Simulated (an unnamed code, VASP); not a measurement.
One calculation of Si2C, two programs

INCAR

```
SYSTEM = Si2C
PREC = Accurate ; ENCUT = 600
EDIFF = 1E-7 ; ISMEAR = 0
SIGMA = 0.2 ; LREAL = .FALSE.
LASPH = .TRUE. ; NELM = 120
ALGO = Normal ; ISIF = 3
LWAVE = .FALSE. ; LCHARG = .FALSE.
GGA = PE ; IBRION = 2
NSW = 80 ; EDIFFG = -0.025
GGA_COMPAT = .FALSE. ; NELMIN = 4
```

Contents of KPOINTS:

```
Automatic mesh
0
G
  12 12 1
  0 0 0
```

Contents of POSCAR:

```
Si2C
1.0
    2.9827822893      0.0059953752     -0.0439212502
   -1.4861989974      2.6511894346      0.0390648207
   -0.2882269758      0.1296080432     19.7752633407
Si C
8 4
Direct
    0.3693509938      0.6993343118      0.3683695983
    0.3146349455      0.6614567569      0.8712426345
    0.3244657368      0.6840391018      0.1298018644
    0.3418431545      0.6696474899      0.6282180545
    0.3291291984      0.6538013000      0.2502937470
    0.3526259970      0.6757483237      0.7521879694
    0.6524311598      0.3095115290     -0.0043912430
    0.6777901061      0.3555521580      0.4993579497
    0.6749495784      0.3229508458      0.1007910560
    0.6761349053      0.3360374373      0.6005072952
    0.6400733399      0.3038964598      0.4018435771
    0.6465708844      0.3280242860      0.9017774969
```

Input for the unnamed code:

```yaml
crystal:
  lattice:
    - [2.9827822893, 0.0059953752, -0.0439212502]
    - [-1.4861989974, 2.6511894346, 0.0390648207]
    - [-0.2882269758, 0.1296080432, 19.7752633407]
  atoms:
    - { symbol: Si, position: [0.3693509938, 0.6993343118, 0.3683695983] }
    - { symbol: Si, position: [0.3146349455, 0.6614567569, 0.8712426345] }
    - { symbol: Si, position: [0.3244657368, 0.6840391018, 0.1298018644] }
    - { symbol: Si, position: [0.3418431545, 0.6696474899, 0.6282180545] }
    - { symbol: Si, position: [0.3291291984, 0.6538013, 0.250293747] }
    - { symbol: Si, position: [0.352625997, 0.6757483237, 0.7521879694] }
    - { symbol: Si, position: [0.6524311598, 0.309511529, -0.004391243] }
    - { symbol: Si, position: [0.6777901061, 0.355552158, 0.4993579497] }
    - { symbol: C, position: [0.6749495784, 0.3229508458, 0.100791056] }
    - { symbol: C, position: [0.6761349053, 0.3360374373, 0.6005072952] }
    - { symbol: C, position: [0.6400733399, 0.3038964598, 0.4018435771] }
    - { symbol: C, position: [0.6465708844, 0.328024286, 0.9017774969] }
basis:
  ecutwfc: 420
kpoints:
  mp_grid: { grid: [12, 12, 1] }
hamiltonian:
  xc: pbe
scf:
  occupations: { method: gaussian, width: 0.2 }
  lower_state_search: "off"
output:
  forces: true
  stress: true
  eigenvalues: true
relax:
  adjacent_minimum: "off"
  f_tol: 0.025
  max_steps: 60
  cell: { stress_tol: 0.25 }
```

Change from the starting cell: cell x2, atoms moved at random (sigma 0.05 Å) and cell strained at random (1.5 %), then relaxed without symmetry.

Alike in both runs: task relaxation of cell and atoms; functional PBE; k mesh 12 × 12 × 1; occupations gaussian, width 0.2 eV; no spin polarisation.

```csv
,VASP,unnamed code
version,VASP 6.6.1,unnamed code
potentials or method,"VASP PAW PBE potentials, release 64 (Si, C)","scalar-relativistic, plane waves, PAW"
plane-wave cutoff (eV),600,420
valence electrons in the cell,48,48
```

|  | VASP | unnamed code | unnamed code less VASP |
| --- | --- | --- | --- |
| gap on the k mesh at the Fermi level, each at its own relaxed structure (eV) | none | none | - |
| relaxed volume (Å³/atom) | 12.95 | 12.95 | +0.007 |
| relaxed length of the cell vector where the two differ most in proportion (Å) | 19.726 | 19.736 | +0.0101 |

A gap of «none» marks a metal or a gap that the smearing closes.

Cost of the runs:

|  | unnamed code | VASP |
| --- | --- | --- |
| wall time | 6.8 min | not given |
| run on | 1 thread | 1 core |
| processor | Intel Xeon at 2.5 GHz (Skylake/Cascade Lake) | Intel Xeon 6975P-C (Granite Rapids) |
| launch command | `dft run input.yaml --threads 1 --pin off --max-ram 2560MiB --backend cpu --events-out ev --progress --plain --runs-dir out` | `mpirun -np 1 vasp_std > vasp.out` |

Each time is that of a single run on a host shared with other jobs, which can slow it. The unnamed code's time covers its whole relaxation, of 6 steps. The unnamed code was a development build.
